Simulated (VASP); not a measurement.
# Cr2Se2O (Cmc2_1) in VASP: single point with r2SCAN

Aim: the single point of Cr2Se2O with r2SCAN.

Program: VASP 6.6.1. These are calculated values, not measurements. Logs are shortened: lines on timing, memory, paths and dates and some standing lists are left out, and cuts for length are marked.

## (1) The cell of the first run

It takes space group Cmc2_1 (No. 36, orthorhombic). The conventional cell has a = 10.105 Å, b = 6.255 Å, c = 5.523 Å, α = 90.00°, β = 90.00°, γ = 90.00°. O (site symmetry m) has 2 Se at 1.85 Å within 2.5 Å. Within 2.5 Å of Se (site symmetry 1) lie 1 O at 1.85 Å and 3 Cr at 1.96 Å. Within 2.6 Å of Cr (site symmetry 1) lie 3 Se at 1.96 Å.

## (2) Single point, r2SCAN

POSCAR

```
Cr2Se2O
1.0
    5.0525392100      3.1276046200      0.0000000000
    5.0525392100     -3.1276046200      0.0000000000
    0.0000000000      0.0000000000     -5.5233231100
O Se Cr
2 4 4
Direct
    0.2127000000      0.7873000000      0.7700000000
    0.7873000000      0.2127000000      0.2700000000
    0.3279000000      0.0257000000      0.7185000000
    0.6721000000      0.9743000000      0.2185000000
    0.9743000000      0.6721000000      0.7185000000
    0.0257000000      0.3279000000      0.2185000000
    0.3419000000      0.0961000000      0.3733000000
    0.6581000000      0.9039000000      0.8733000000
    0.9039000000      0.6581000000      0.3733000000
    0.0961000000      0.3419000000      0.8733000000
```

INCAR.step1

```
PREC = Accurate ; ENCUT = 520
ISMEAR = 0 ; SIGMA = 0.0115
LREAL = False ; LASPH = True
NELM = 100 ; NBANDS = 53
GGA = PE ; ALGO = Normal
EDIFF = 1E-4 ; LWAVE = True
LCHARG = False
```

INCAR.step2

```
PREC = Accurate ; ENCUT = 520
EDIFF = 1E-7 ; ISMEAR = 0
SIGMA = 0.0115 ; LREAL = False
LASPH = True ; NELM = 100
ALGO = Normal ; ISIF = 2
LWAVE = False ; LCHARG = False
METAGGA = R2SCAN ; LMIXTAU = True
NBANDS = 53 ; ISTART = 1
```

KPOINTS

```
regular mesh
0
Gamma
  5 5 5
```

Potentials or basis: VASP PAW PBE potentials, release 64 (O, Se, Cr_pv).

Command:

```console
> cat potpaw_PBE.64/O/POTCAR potpaw_PBE.64/Se/POTCAR potpaw_PBE.64/Cr_pv/POTCAR > POTCAR
> cp INCAR.step1 INCAR
> mpirun -np 1 vasp_std > vasp.out
> cp INCAR.step2 INCAR
> mpirun -np 1 vasp_std > vasp.out
```

OUTCAR:

```text
PREC = Accurate
   ENCUT = 520
   EDIFF = 1E-7
   ISMEAR = 0
   LREAL = False
   LASPH = True
   NELM = 100
   ISIF = 2
   METAGGA = R2SCAN
   ISTART = 1

 ion  position               nearest neighbor table
   1  0.213  0.787  0.770-   3 1.85   5 1.85
   2  0.787  0.213  0.270-   4 1.85   6 1.85
   3  0.328  0.026  0.718-   1 1.85   8 1.96   7 1.96  10 1.96
   4  0.672  0.974  0.218-   2 1.85   7 1.96   8 1.96   9 1.96
   5  0.974  0.672  0.718-   1 1.85  10 1.96   9 1.96   8 1.96
   6  0.026  0.328  0.218-   2 1.85   9 1.96  10 1.96   7 1.96
   7  0.342  0.096  0.373-   4 1.96   3 1.96   6 1.96  10 3.16  10 3.16
   8  0.658  0.904  0.873-   3 1.96   4 1.96   5 1.96   9 3.16   9 3.16
   9  0.904  0.658  0.373-   6 1.96   5 1.96   4 1.96   8 3.16   8 3.16
  10  0.096  0.342  0.873-   5 1.96   6 1.96   3 1.96   7 3.16   7 3.16

  LATTYP: Found a base centered orthorhombic cell.
 ALAT       =     6.2552092400
 B/A-ratio  =     1.6154660911
 C/A-ratio  =     0.8829957397

  Lattice vectors:

 A1 = (  -5.0525392100,   3.1276046200,   0.0000000000)
 A2 = (   5.0525392100,   3.1276046200,   0.0000000000)
 A3 = (   0.0000000000,   0.0000000000,  -5.5233231100)

Analysis of symmetry for initial positions (statically):
=====================================================================
 Subroutine PRICEL returns:
 Original cell was already a primitive cell.

 Routine SETGRP: Setting up the symmetry group for a
 base centered orthorhombic supercell.

 Subroutine GETGRP returns: Found  4 space group operations
 (whereof  2 operations were pure point group operations)
 out of a pool of  8 trial point group operations.

The static configuration has the point symmetry C_1h.
 The point group associated with its full space group is C_2v.

Analysis of symmetry for dynamics (positions and initial velocities):
=====================================================================
 Subroutine PRICEL returns:
 Original cell was already a primitive cell.

 Routine SETGRP: Setting up the symmetry group for a
 base centered orthorhombic supercell.

 Subroutine GETGRP returns: Found  4 space group operations
 (whereof  2 operations were pure point group operations)
 out of a pool of  8 trial point group operations.

The dynamic configuration has the point symmetry C_1h.
 The point group associated with its full space group is C_2v.

 Subroutine INISYM returns: Found  4 space group operations
 (whereof  2 operations are pure point group operations),
 and found     1 'primitive' translations

----------------------------------------------------------------------------------------

                                     Primitive cell

  volume of cell :     174.5629

  direct lattice vectors                    reciprocal lattice vectors
     5.052539210  3.127604620  0.000000000     0.098960142  0.159866755  0.000000000
     5.052539210 -3.127604620  0.000000000     0.098960142 -0.159866755  0.000000000
     0.000000000  0.000000000 -5.523323110     0.000000000  0.000000000 -0.181050426

  length of vectors
     5.942227118  5.942227118  5.523323110     0.188017257  0.188017257  0.181050426

  position of ions in fractional coordinates (direct lattice)
     0.212700000  0.787300000  0.770000000
     0.787300000  0.212700000  0.270000000
     0.327900000  0.025700000  0.718500000
     0.672100000  0.974300000  0.218500000
     0.974300000  0.672100000  0.718500000
     0.025700000  0.327900000  0.218500000
     0.341900000  0.096100000  0.373300000
     0.658100000  0.903900000  0.873300000
     0.903900000  0.658100000  0.373300000
     0.096100000  0.341900000  0.873300000

  ion indices of the primitive-cell ions
   primitive index   ion index
                 1           1
                 2           2
                 3           3
                 4           4
                 5           5
                 6           6
                 7           7
                 8           8
                 9           9
                10          10

----------------------------------------------------------------------------------------

 KPOINTS: regular mesh

Automatic generation of k-mesh.
 Grid dimensions read from file:
 generate k-points for:    5    5    5

 Generating k-lattice:

  Cartesian coordinates                     Fractional coordinates (reciprocal lattice)
     0.019792028  0.031973351  0.000000000     0.200000000  0.000000000  0.000000000
     0.019792028 -0.031973351  0.000000000     0.000000000  0.200000000  0.000000000
     0.000000000  0.000000000 -0.036210085     0.000000000  0.000000000  0.200000000

  Length of vectors
     0.037603451  0.037603451  0.036210085

  Shift w.r.t. Gamma in fractional coordinates (k-lattice)
     0.000000000  0.000000000  0.000000000

 Subroutine IBZKPT returns following result:
 ===========================================

 Found     27 irreducible k-points:

 Following reciprocal coordinates:
            Coordinates               Weight
  0.000000  0.000000  0.000000      1.000000
  0.200000 -0.000000  0.000000      4.000000
  0.400000  0.000000  0.000000      4.000000
  0.200000  0.200000  0.000000      2.000000
  0.400000  0.200000  0.000000      4.000000
 -0.400000  0.200000  0.000000      4.000000
[... 16 lines left out ...]
  0.400000  0.200000  0.400000      8.000000
 -0.400000  0.200000  0.400000      8.000000
 [... further k-points ...]
   k-points           NKPTS =     27   k-points in BZ     NKDIM =     27   number of bands    NBANDS=     53
   number of dos      NEDOS =    301   number of ions     NIONS =     10
   total plane-waves  NPLWV =  96768
   dimension x,y,z NGX =    48 NGY =   48 NGZ =   42
   dimension x,y,z NGXF=    96 NGYF=   96 NGZF=   84
   ions per type =               2   4   4
   NGX,Y,Z   is equivalent  to a cutoff of  13.43, 13.43, 12.64 a.u.
   NGXF,Y,Z  is equivalent  to a cutoff of  26.86, 26.86, 25.28 a.u.
 SYSTEM =  unknown system
   PREC   = accura    normal or accurate (medium, high low for compatibility)
   ISTART =      1    job   : 0-new  1-cont  2-samecut
   ICHARG =      0    charge: 1-file 2-atom 10-const
   ISPIN  =      1    spin polarized calculation?
   LNONCOLLINEAR =      F non collinear calculations
   LSORBIT =      F    spin-orbit coupling
   LASPH  =      T    aspherical Exc in radial PAW
   ENCUT  =  520.0 eV  38.22 Ry    6.18 a.u.  11.05 11.05 10.27*2*pi/ulx,y,z
   NELM   =    100;   NELMIN=  2; NELMDL=  0     # of ELM steps
   EDIFF  = 0.1E-06   stopping-criterion for ELM
   LREAL  =      F    real-space projection
   EDIFFG = 0.1E-05   stopping-criterion for IOM
   NSW    =      0    number of steps for IOM
   IBRION =     -1    ionic relax: 0-MD 1-quasi-New 2-CG
   NFREE  =      0    steps in history (QN), initial steepest desc. (CG)
   ISIF   =      2    stress and relaxation
   ISYM   =      2    0-nonsym 1-usesym 2-fastsym
   POTIM  = 0.5000    time-step for ionic-motion
   TEBEG  =    0.0;   TEEND  =   0.0 temperature during run
   PSTRESS=    0.0 pullay stress
   NELECT =      84.0000    total number of electrons
   NUPDOWN=      -1.0000    fix difference up-down
   EMIN   =  10.00;   EMAX   =-10.00  energy-range for DOS
   EFERMI =   0.00;   METHOD = LEGACY
   ISMEAR =     0;   SIGMA  =   0.01  broadening in eV -4-tet -1-fermi 0-gaus
   EFERMI_NEDOS =   21; number of points for ismear=-14 and -15
   IALGO  =     38    algorithm
   IMIX   =      4    mixing-type and parameters
     AMIX     =   0.40;   BMIX     =  1.00
     AMIX_MAG =   1.60;   BMIX_MAG =  1.00
  volume/ion in A,a.u.               =      17.46       117.80
  Fermi-wavevector in a.u.,A,eV,Ry     =   1.282874  2.424280 22.391994  1.645765
  Thomas-Fermi vector in A             =   2.415160
   LORBIT       =      0    0 simple, 1 ext, 2 COOP (PROOUT), +10 PAW based schemes
   METAGGA = R2SCAN    functional components
   LHFCALC =     F    Hartree Fock is set to
   AEXX    =    0.0000 exact exchange contribution
   IVDW    =     0    specifies the selected vdW correction
   LEPSILON=     F    determine dielectric tensor
   LRPA    =     F    only Hartree local field effects (RPA)
 non-spin polarized calculation
 Gauss-broadening in eV      SIGMA  =   0.01
  energy-cutoff  :      520.00
  volume of cell :      174.56
 maximum number of plane-waves:      4726
 NGX is ok and might be reduce to    48
   NGX = 23   NGY = 23   NGZ = 21

 number of electron      83.9999994 magnetization

 Free energy of the ion-electron system (eV)
  ---------------------------------------------------
  ext. energy  EPLUGINS =         0.00000000
  ---------------------------------------------------
  free energy    TOTEN  =      -107.60065243 eV

  energy without entropy =     -107.59923513  energy(sigma->0) =     -107.59994378

 E-fermi :   5.0209     XC(G=0): -10.3755

 val. band max:        5.0159462725   @ k =  -0.4000   0.2000   0.4000
 cond. band min:       5.0214455163   @ k =  -0.2000   0.2000   0.4000
 fundamental gap:      0.0054992439
 Fermi energy:         5.0208515202

 k-point     1 :       0.0000    0.0000    0.0000
  band No.  band energies     occupation
      1     -39.6298      2.00000
      2     -39.6285      2.00000
      3     -39.6016      2.00000
      4     -39.5360      2.00000
      5     -39.5077      2.00000
      6     -39.4917      2.00000
[... 45 lines left out ...]
     52       7.8970      0.00000
     53       8.5205      0.00000

 k-point     2 :       0.2000   -0.0000    0.0000
  band No.  band energies     occupation
      1     -39.6299      2.00000
      2     -39.6094      2.00000
      3     -39.6003      2.00000
      4     -39.5414      2.00000
      5     -39.5220      2.00000
      6     -39.5032      2.00000
[... 45 lines left out ...]
     52       8.4317      0.00000
     53       8.6805      0.00000
[... 1174 lines left out ...]
     52       7.8724      0.00000
     53       8.2404      0.00000

 k-point    24 :      -0.4000    0.2000    0.4000
  band No.  band energies     occupation
      1     -39.6147      2.00000
      2     -39.6008      2.00000
      3     -39.5835      2.00000
      4     -39.5629      2.00000
      5     -39.5053      2.00000
      6     -39.4973      2.00000
[... 45 lines left out ...]
     52       8.0588      0.00000
     53       8.1479      0.00000

 [... further k-points ...]

------------------------ aborting loop because EDIFF is reached ----------------------------------------

  FORCE on cell =-STRESS in cart. coord.  units (eV):
  Direction    XX          YY          ZZ          XY          YZ          ZX
  --------------------------------------------------------------------------------------
  -------------------------------------------------------------------------------------
  Total       38.7947916     76.5212311     78.5376353      0.0000000      0.0000000      0.0000000
  in kB      356.0672430    702.3289118    720.8359187      0.0000000      0.0000000      0.0000000
  external PRESSURE =     593.0773579 kB  Pullay stress =       0.0000000 kB

 VOLUME and BASIS-vectors are now :
 -----------------------------------------------------------------------------
  energy-cutoff  :      520.00
  volume of cell :      174.56
      direct lattice vectors                 reciprocal lattice vectors
     5.052539210  3.127604620  0.000000000     0.098960142  0.159866755  0.000000000
     5.052539210 -3.127604620  0.000000000     0.098960142 -0.159866755  0.000000000
     0.000000000  0.000000000 -5.523323110     0.000000000  0.000000000 -0.181050426

 POSITION                                       TOTAL-FORCE (eV/Angst)
 -----------------------------------------------------------------------------------
      5.05254     -1.79712     -4.25296        -0.000000      0.821339     -0.710834
      5.05254      1.79712     -1.49130        -0.000000     -0.821339     -0.710834
      1.78658      0.94516     -3.96851        -6.985819      1.785575     -0.143598
      8.31850     -0.94516     -1.20685         6.985819     -1.785575     -0.143598
      8.31850      0.94516     -3.96851         6.985819      1.785575     -0.143598
      1.78658     -0.94516     -1.20685        -6.985819     -1.785575     -0.143598
      2.21301      0.76877     -2.06186        -0.604889      0.546133      0.499015
      7.89207     -0.76877     -4.82352         0.604889     -0.546133      0.499015
      7.89207      0.76877     -2.06186         0.604889      0.546133      0.499015
      2.21301     -0.76877     -4.82352        -0.604889     -0.546133      0.499015
 -----------------------------------------------------------------------------------
    total drift:                                0.000001      0.000000     -0.000061

  FREE ENERGIE OF THE ION-ELECTRON SYSTEM (eV)
  ---------------------------------------------------
  free  energy   TOTEN  =      -107.6006524344 eV

  energy  without entropy=     -107.5992351315  energy(sigma->0) =     -107.59994378
```

It took 8.5 min on 1 thread of Intel Xeon 6975P-C (Granite Rapids), shared host; peak memory 0.46 GiB.

Results:

```
Free energy            : -107.6007 eV
Pressure               : 59.3 GPa
Largest force          : 7.212 eV/Å
Band gap on the k mesh : zero (bands 42 and 43 overlap by 0.23 eV)
```

Forces on the atoms (eV/Å):
```
O    0.000  0.821 -0.711
O    0.000 -0.821 -0.711
Se  -6.986  1.786 -0.144
Se   6.986 -1.786 -0.144
Se   6.986  1.786 -0.144
Se  -6.986 -1.786 -0.144
Cr  -0.605  0.546  0.499
Cr   0.605 -0.546  0.499
Cr   0.605  0.546  0.499
Cr  -0.605 -0.546  0.499
```

Levels at points of the mesh, in eV from the Fermi level:
```tsv
k point	band 38	band 39	band 40	band 41	band 42	band 43	band 44	band 45	band 46	band 47
(0.00, 0.00, 0.00)	-1.15	-0.90	-0.61	-0.50	-0.01	0.08	0.24	0.66	0.86	1.03
```

Caveat: the cell stands under pressure; the PAW data sets were made with another functional, which shifts forces and pressure a little; the run has no spin polarisation; semilocal functionals often make such compounds metallic where correlation or magnetic order opens a gap, which also shifts bond lengths.
